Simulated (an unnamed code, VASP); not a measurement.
CuAu in VASP and in the unnamed code

```xyz
2
Lattice="2.8346 0.0000 0.0000 0.0000 2.8346 0.0000 0.0000 0.0000 3.5367" Properties=species:S:1:pos:R:3 pbc="T T T"
Cu    1.4173    1.4173    1.7683
Au    0.0000    0.0000    0.0000
```

Alike in both runs: task single point; functional PBEsol; k mesh 6 × 6 × 4; occupations gaussian, width 0.1 eV; no spin polarisation.

|  | VASP | unnamed code |
| --- | --- | --- |
| version | VASP 6.6.1 | unnamed code |
| potentials or method | VASP PAW PBE potentials, release 64 (Cu, Au) | scalar-relativistic, plane waves, PAW |
| plane-wave cutoff (eV) | 600 | 420 |
| valence electrons in the cell | 22 | 38 |

```csv
,VASP,unnamed code,unnamed code less VASP
gap on the k mesh at the Fermi level (eV),none,none,-
pressure (GPa),0.2,0.1,-0.08
"traceless stress, the component that is largest in VASP (GPa)",-1.48,-1.55,-0.067
```

VASP's potentials were made for PBE, not for PBEsol, and the unnamed code warns of the same on its side. A gap of «none» marks a metal or a gap that the smearing closes. VASP's potentials hold 22 valence electrons a cell and the unnamed code's 38, so a difference there can come from the potentials and not from the codes.

The k mesh is coarse, so the values compare programs but aren't converged. Spin-orbit coupling is off throughout.

How long it took:

- unnamed code: 2.2 s of wall time on 2 threads of an Intel Xeon at 2.3 GHz, started by `dft run input.yaml --threads 2 --pin off --max-ram 6144MiB --backend cpu --events-out ev --progress --plain --runs-dir out`.

Each time is that of a single run on a shared host, so it is rough. A time includes anything else that the run computed. The unnamed code was a development build.
